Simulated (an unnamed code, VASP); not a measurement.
CoO in VASP and in the unnamed code

The input INCAR:

```
SYSTEM = CoO
PREC = Accurate
ENCUT = 600
EDIFF = 1E-6
ISMEAR = 1
SIGMA = 0.2
LREAL = .False.
LASPH = .True.
NELM = 200
ALGO = Normal
ISIF = 2
LWAVE = .False.
LCHARG = .False.
ISPIN = 2
MAGMOM = 2.5 0
LORBIT = 11
LMAXMIX = 4
LDAU = .True.
LDAUTYPE = 2
LDAUL = 2 -1
LDAUU = 4 0
LDAUJ = 0 0
LDAUPRINT = 1
GGA = PE
NBANDS = 18
GGA_COMPAT = .False.
```

The input KPOINTS:

```
Automatic mesh
0
Gamma
  10 10 10
  0 0 0
```

The input POSCAR:

```
CoO
1.0
    1.5054695000      0.8691832211      2.4399270000
   -1.5054695000      0.8691832211      2.4399270000
    0.0000000000     -1.7383664422      2.4399270000
Co O
1 1
Direct
    0.0000000000      0.0000000000      0.0000000000
    0.5000000000      0.5000000000      0.5000000000
```

Input for the unnamed code:

```yaml
crystal:
  lattice:
    a: 3.010939
    b: 3.010939
    c: 7.319781
    alpha: 90.0
    beta: 90.0
    gamma: 120.0
  space_group: 166
  atoms:
    - { symbol: Co, position: [0.0, 0.0, 0.0] }
    - { symbol: O, position: [0.3333333333333333, 0.6666666666666666, 0.16666666666666666] }
  reduce_to_primitive: true
basis:
  ecutwfc: 462.593566181796
kpoints:
  mp_grid:
    grid: [10, 10, 10]
hamiltonian:
  xc: pbe
  pseudopotentials:
    kind: paw
  hubbard:
    - { species: Co, l: d, u_eff: 4.0 }
magnetization:
  spin_polarized: true
  per_species:
    Co: 2.5
scf:
  convergence:
    dr2_threshold: 1.0e-07
  occupations:
    method: cold
    width: 0.2
```

Alike in both runs: task single point; functional PBE; k mesh 10 × 10 × 10; collinear spin; Hubbard terms Co d U = 4.0 eV.

|  | VASP | unnamed code |
| --- | --- | --- |
| version | VASP 6.6.1 | unnamed code |
| potentials or method | VASP PAW PBE potentials, release 64 (Co, O), cutoff 600 eV | plane waves, PAW |
| occupations | methfessel-paxton of order 1, width 0.2 eV | cold, width 0.2 eV |
| valence electrons in the cell | 15 | 23 |

VASP gave:

- net moment per atom (μB): 1.50
- size of the moment on the site where the two differ most (μB): 2.75

Q: What did the unnamed code give for the same quantities?

A: net moment per atom (μB): 1.50; size of the moment on the site where the two differ most (μB): 2.61.

Site moments also hang on the region over which each program counts them. The programs project onto different local orbitals, so the same U acts differently, and such runs can settle in different states. VASP's potentials hold 15 valence electrons a cell and the unnamed code's 23, so a difference there can come from the potentials and not from the codes. The unnamed code's warnings: stability check not made.
